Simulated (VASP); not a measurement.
Here is a VASP 6.6.1 calculation.

POSCAR

```
BAs
1.0
    3.3657076161      0.0000000000      0.0000000000
   -1.6828538081      2.9147882972      0.0000000000
    0.0000000000      0.0000000000     24.6000000000
B As
1 1
Direct
    0.3333333333      0.6666666667      0.3333308582
    0.6666666667      0.3333333333      0.3333358084
```

INCAR.step1

```
PREC     = Accurate       # precision mode
ENCUT    = 500            # plane-wave cutoff, eV
EDIFF    = 1E-5           # SCF threshold, eV
ISMEAR   = -1             # smearing method
SIGMA    = 0.02           # smearing width, eV
LREAL    = False          # projectors in reciprocal space
LASPH    = True           # aspherical terms in the spheres
NELM     = 120            # most SCF steps
ALGO     = Normal         # electronic algorithm
LWAVE    = True           # write WAVECAR
LCHARG   = False          # write CHGCAR
LDIPOL   = True         
IDIPOL   = 3            
DIPOL    = 0.5 0.5 0.333
GGA      = PE             # functional
NBANDS   = 11             # bands
GGA_COMPAT= False        
IBRION   = 2              # ionic algorithm
ISIF     = 3              # what is computed and relaxed
EDIFFG   = -0.005         # ionic threshold
NELMIN   = 4            
NSW      = 100            # ionic steps
NELMDL   = -8
```

INCAR.step2

```
PREC     = Accurate       # precision mode
ENCUT    = 500            # plane-wave cutoff, eV
EDIFF    = 1E-7           # SCF threshold, eV
ISMEAR   = -1             # smearing method
SIGMA    = 0.02           # smearing width, eV
LREAL    = False          # projectors in reciprocal space
LASPH    = True           # aspherical terms in the spheres
NELM     = 120            # most SCF steps
ALGO     = Normal         # electronic algorithm
ISIF     = 3              # what is computed and relaxed
LWAVE    = False          # write WAVECAR
LCHARG   = False          # write CHGCAR
LDIPOL   = True         
IDIPOL   = 3            
DIPOL    = 0.5 0.5 0.333
GGA      = PE             # functional
LHFCALC  = True           # exact exchange
HFSCREEN = 0.2079         # screening, 1/A
PRECFOCK = Normal       
IBRION   = 2              # ionic algorithm
NSW      = 80             # ionic steps
EDIFFG   = -0.005         # ionic threshold
ISTART   = 1            
GGA_COMPAT= False        
NELMIN   = 4
```

Contents of KPOINTS:

```
regular mesh
0
Gamma
  6 6 1
```

Potentials or basis: VASP PAW PBE potentials, release 64 (B, As).

Command:

```sh
$ cat potpaw_PBE.64/B/POTCAR potpaw_PBE.64/As/POTCAR > POTCAR
$ cp INCAR.step1 INCAR
$ mpirun -np 1 vasp_std > vasp.out
$ cp INCAR.step2 INCAR
$ mpirun -np 1 vasp_std > vasp.out
```

What does it give for the band gap on the k mesh?

1.16 eV.

What does it give for the relaxed cell?

a = 3.363 Å, b = 3.363 Å, c = 24.599 Å, α = 90.00°, β = 90.00°, γ = 120.00°.

Estimate the space group after relaxing (to 0.1 Å).

P-6m2 (No. 187).

Final structure:
```cif
data_structure
_symmetry_space_group_name_H-M 'P 1'
_symmetry_Int_Tables_number 1
_cell_length_a 3.3635
_cell_length_b 3.3635
_cell_length_c 24.5988
_cell_angle_alpha 90.000
_cell_angle_beta 90.000
_cell_angle_gamma 120.000
_cell_volume 241.00
loop_
_atom_site_label
_atom_site_type_symbol
_atom_site_fract_x
_atom_site_fract_y
_atom_site_fract_z
_atom_site_occupancy
B1 B 0.33333 0.66667 0.33333 1
As1 As 0.66667 0.33333 0.33334 1
```

Caveat: the relaxation moved the vacuum too, so the length across it says nothing of the material.

Time and hardware: a run of the HSE06 cell relaxation behind this (2 atoms in its input) took 50 min (wall time) on one MPI rank of Intel Xeon 8481C. The host was shared with other jobs.
